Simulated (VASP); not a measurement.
# Te (P6_3/mmc) in VASP: further runs, part 2 of 2

VASP 6.6.1.

### 3 Single point, BLYP (39.73 Å³/atom)

This run uses another cell than the first one, of 39.73 Å³/atom.

The input, INCAR:

```
SYSTEM = Te
  PREC = Accurate
  ENCUT = 500
  EDIFF = 1E-6
  ISMEAR = -1
  SIGMA = 0.1
  LREAL = .False.
  LASPH = .True.
  NELM = 120
  ALGO = Normal
  ISIF = 2
  LWAVE = .False.
  LCHARG = .False.
  GGA = B5
  ALDAX = 1.0
  AGGAX = 1.0
  AGGAC = 1.0
  ALDAC = 0.0
  NBANDS = 13
  GGA_COMPAT = .False.
```

The input, KPOINTS:

```
regular mesh
0
Gamma
  10 10 8
  0 0 0
```

The input, POSCAR:

```
Te
1.0
    4.4715888498      0.0000000000      0.0000000000
   -2.2357944248      3.8725095392      0.0000000000
    0.0000000000      0.0000000000      4.5886966815
Te
2
Direct
    0.3333333333      0.6666666667      0.2500000000
    0.6666666667      0.3333333333      0.7500000000
```

Potentials or basis: VASP PAW PBE potentials, release 64 (Te).

Command:

```
cat potpaw_PBE.64/Te/POTCAR > POTCAR
mpirun -np 1 vasp_std > vasp.out
```

OUTCAR:

```text
SYSTEM = Te
   PREC = Accurate
   ENCUT = 500
   EDIFF = 1E-6
   ISMEAR = -1
   LREAL = .False.
   LASPH = .True.
   NELM = 120
   ISIF = 2
   GGA = B5

 ion  position               nearest neighbor table
   1  0.333  0.667  0.250-   2 3.45   2 3.45   2 3.45   2 3.45   2 3.45   2 3.45
   2  0.667  0.333  0.750-   1 3.45   1 3.45   1 3.45   1 3.45   1 3.45   1 3.45

  LATTYP: Found a hexagonal cell.
 ALAT       =     4.4715888498
 C/A-ratio  =     1.0261893111

  Lattice vectors:

 A1 = (   4.4715888498,   0.0000000000,   0.0000000000)
 A2 = (  -2.2357944248,   3.8725095392,   0.0000000000)
 A3 = (   0.0000000000,   0.0000000000,   4.5886966815)

Analysis of symmetry for initial positions (statically):
=====================================================================
 Subroutine PRICEL returns:
 Original cell was already a primitive cell.

 Routine SETGRP: Setting up the symmetry group for a
 hexagonal supercell.

 Subroutine GETGRP returns: Found 24 space group operations
 (whereof 12 operations were pure point group operations)
 out of a pool of 24 trial point group operations.

The static configuration has the point symmetry D_3d.
 The point group associated with its full space group is D_6h.

Analysis of symmetry for dynamics (positions and initial velocities):
=====================================================================
 Subroutine PRICEL returns:
 Original cell was already a primitive cell.

 Routine SETGRP: Setting up the symmetry group for a
 hexagonal supercell.

 Subroutine GETGRP returns: Found 24 space group operations
 (whereof 12 operations were pure point group operations)
 out of a pool of 24 trial point group operations.

The dynamic configuration has the point symmetry D_3d.
 The point group associated with its full space group is D_6h.

 Subroutine INISYM returns: Found 24 space group operations
 (whereof 12 operations are pure point group operations),
 and found     1 'primitive' translations

----------------------------------------------------------------------------------------

[... 123 lines left out ...]
 non-spin polarized calculation
  energy-cutoff  :      500.00
  volume of cell :       79.46
 maximum number of plane-waves:      2051
 NGX is ok and might be reduce to    36

 number of electron      12.0000000 magnetization

 Free energy of the ion-electron system (eV)
  ---------------------------------------------------
  ext. energy  EPLUGINS =         0.00000000
  ---------------------------------------------------
  free energy    TOTEN  =        -4.56195814 eV

  energy without entropy =       -4.50799265  energy(sigma->0) =       -4.53497540

 E-fermi :   4.4261     XC(G=0):  -7.8916

 val. band max:        4.3887024518   @ k =   0.4000   0.2000   0.2500
 cond. band min:       4.4484493856   @ k =   0.3000   0.2000   0.2500
 fundamental gap:      0.0597469338
 Fermi energy:         4.4261443810

 k-point     1 :       0.0000    0.0000    0.0000
  band No.  band energies     occupation
      1      -7.7348      2.00000
      2      -4.5486      2.00000
      3       1.3443      2.00000
      4       2.7669      2.00000
      5       2.7669      2.00000
      6       5.0002      0.00641
      7       5.0002      0.00641
      8       6.5841      0.00000
      9       8.5808      0.00000
     10      10.1794      0.00000
     11      12.2742      0.00000
     12      12.2742      0.00000
     13      13.4241      0.00000
[... 354 lines left out ...]
  band No.  band energies     occupation
      1      -6.6419      2.00000
      2      -5.6864      2.00000
      3       1.1603      2.00000
      4       1.8319      2.00000
      5       2.8504      2.00000
      6       3.4081      1.99992
      7       5.1860      0.00100
      8       5.4869      0.00005
      9       9.1877      0.00000
     10      11.3782      0.00000
     11      12.6672      0.00000
     12      12.7436      0.00000
     13      14.0597      0.00000

 [... further k-points ...]

------------------------ aborting loop because EDIFF is reached ----------------------------------------

  FORCE on cell =-STRESS in cart. coord.  units (eV):
  Direction    XX          YY          ZZ          XY          YZ          ZX
  --------------------------------------------------------------------------------------
  -------------------------------------------------------------------------------------
  Total       -1.2175125     -1.2175125     -2.1541546     -0.0000000      0.0000000      0.0000000
  in kB      -24.5493673    -24.5493673    -43.4353918     -0.0000000      0.0000000      0.0000000
  external PRESSURE =     -30.8447088 kB  Pullay stress =       0.0000000 kB

 VOLUME and BASIS-vectors are now :
 -----------------------------------------------------------------------------
  energy-cutoff  :      500.00
  volume of cell :       79.46
      direct lattice vectors                 reciprocal lattice vectors
     4.471588850  0.000000000  0.000000000     0.223634156  0.129115240  0.000000000
    -2.235794425  3.872509539  0.000000000     0.000000000  0.258230481  0.000000000
     0.000000000  0.000000000  4.588696682     0.000000000  0.000000000  0.217926803

 POSITION                                       TOTAL-FORCE (eV/Angst)
 -----------------------------------------------------------------------------------
     -0.00000      2.58167      1.14717         0.000000     -0.000000      0.000000
      2.23579      1.29084      3.44152        -0.000000      0.000000      0.000000
 -----------------------------------------------------------------------------------
    total drift:                               -0.000000      0.000000     -0.000000

  FREE ENERGIE OF THE ION-ELECTRON SYSTEM (eV)
  ---------------------------------------------------
  free  energy   TOTEN  =        -4.5619581421 eV

  energy  without entropy=       -4.5079926536  energy(sigma->0) =       -4.53497540
```

OSZICAR:

```text
N       E                     dE             d eps       ncg     rms          rms(c)
DAV:   1     0.472555151573E+02    0.47256E+02   -0.43648E+03  1820   0.707E+02
DAV:   2    -0.165814598272E+01   -0.48914E+02   -0.46896E+02  2467   0.109E+02
DAV:   3    -0.450237386475E+01   -0.28442E+01   -0.28240E+01  2350   0.292E+01
DAV:   4    -0.455327996449E+01   -0.50906E-01   -0.50900E-01  2386   0.464E+00
DAV:   5    -0.455416665310E+01   -0.88669E-03   -0.88667E-03  2402   0.579E-01    0.525E+00
DAV:   6    -0.455767684995E+01   -0.35102E-02   -0.43763E-03  2149   0.385E-01    0.324E+00
DAV:   7    -0.456189498351E+01   -0.42181E-02   -0.85693E-03  2150   0.560E-01    0.156E-01
DAV:   8    -0.456193786881E+01   -0.42885E-04   -0.34704E-04  2210   0.104E-01    0.514E-02
DAV:   9    -0.456195898696E+01   -0.21118E-04   -0.33373E-05  2300   0.358E-02    0.125E-02
DAV:  10    -0.456195814214E+01    0.84482E-06   -0.22778E-06  2091   0.790E-03
   1 F= -.45619581E+01 E0= -.45349754E+01  d E =-.539655E-01
```

stdout:

```text
POSCAR found type information on POSCAR Te
 POSCAR found :  1 types and       2 ions
 scaLAPACK will be used
 -----------------------------------------------------------------------------
|                                                                             |
|                                                                             |
|     You enforced a specific xc type in the INCAR file but a different       |
|     I HOPE YOU KNOW WHAT YOU ARE DOING!                                     |
|                                                                             |
 -----------------------------------------------------------------------------

 LDA part: xc-table for (Slater(with rela. corr.)+VWN5), standard interpolation
 POSCAR, INCAR and KPOINTS ok, starting setup
 FFT: planning ... GRIDC
 FFT: planning ... GRID_SOFT
 FFT: planning ... GRID
 WAVECAR not read
 entering main loop
```

It took 65 s on 1 thread of Intel Xeon 8259CL, shared host; peak memory 0.23 GiB.

Results:

```
Free energy            : -4.5620 eV
Pressure               : -3.1 GPa
Band gap on the k mesh : zero (bands 6 and 7 overlap by 1.32 eV)
```

Levels at points of the mesh, in eV from the Fermi level:
```csv
k point,band 3,band 4,band 5,band 6,band 7,band 8,band 9,band 10
"(0.00, 0.00, 0.00)",-3.08,-1.66,-1.66,0.57,0.57,2.16,4.15,5.75
"(0.50, 0.00, 0.00)",-2.77,-2.61,-1.75,-0.44,-0.28,1.47,4.18,7.81
"(0.00, 0.00, 0.50)",-1.01,-1.01,-0.53,-0.53,-0.53,-0.53,6.66,6.66
"(0.50, 0.00, 0.50)",-3.97,-3.97,-1.07,-1.07,0.98,0.98,6.94,6.94
```

Caveat: the cell stands under tension; the PAW data sets were made with another functional, which shifts forces and pressure a little; spin-orbit coupling is left out, which moves the levels of the heavy elements.

The gap in the log of VASP goes by the Fermi energy; the results here count the filled bands.